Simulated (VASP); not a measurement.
A run of VASP 6.6.1 is set up as follows.

POSCAR

```
SnTe
1.0
   -0.0722172777      3.5839840060      3.5839840060
    3.5839840060     -0.0722172777      3.5839840060
    3.5117667283      3.5117667283      0.0000000000
Sn Te
1 1
Direct
   -0.0041204323     -0.0041204323      0.0041204323
    0.2541204323      0.2541204323      0.2458795677
```

Contents of INCAR.step1:

```
  PREC = Accurate
  ENCUT = 520
  EDIFF = 1E-5
  ISMEAR = -1
  SIGMA = 0.02
  LREAL = False
  LASPH = True
  NELM = 80
  ALGO = Normal
  ISIF = 2
  LWAVE = True
  NBANDS = 17
  GGA = PE
```

The input INCAR.step2:

```
  PREC = Accurate
  ENCUT = 520
  EDIFF = 1E-6
  ISMEAR = -1
  SIGMA = 0.02
  LREAL = False
  LASPH = True
  NELM = 80
  ALGO = Normal
  ISIF = 2
  LWAVE = False
  LCHARG = True
  GGA = PE
  LHFCALC = True
  HFSCREEN = 0.2079
  PRECFOCK = Normal
  LELF = True
  LVHAR = True
  NBANDS = 17
  ISTART = 1
```

The input KPOINTS:

```
Automatic mesh
0
Gamma
  4 4 4
```

Potentials or basis: VASP PAW PBE potentials, release 64 (Sn_d, Te).

Run with:

```console
$ cat potpaw_PBE.64/Sn_d/POTCAR potpaw_PBE.64/Te/POTCAR > POTCAR
$ cp INCAR.step1 INCAR
$ mpirun -np 1 vasp_std > vasp.out
$ cp INCAR.step2 INCAR
$ mpirun -np 1 vasp_std > vasp.out
```

Task: What does it give for the pressure?

Result: -0.2 GPa.

Task: Predict the largest force.

Result: 0.029 eV/Å.

Stress tensor (GPa, compression positive):
```
-0.17 -0.44  0.00
-0.44 -0.17  0.00
 0.00  0.00 -0.24
```

Caveat: the cell differs from its parent crystal (shear xy strain -4.0%); the structure was generated, so it needn't be the stable form of SnTe; the PAW data sets were made with another functional, which shifts forces and pressure a little.

Run time: the HSE06 single point behind this (2 atoms in its input) needed 86 min on one MPI rank of Intel Xeon 8259CL. The host was shared with other jobs.
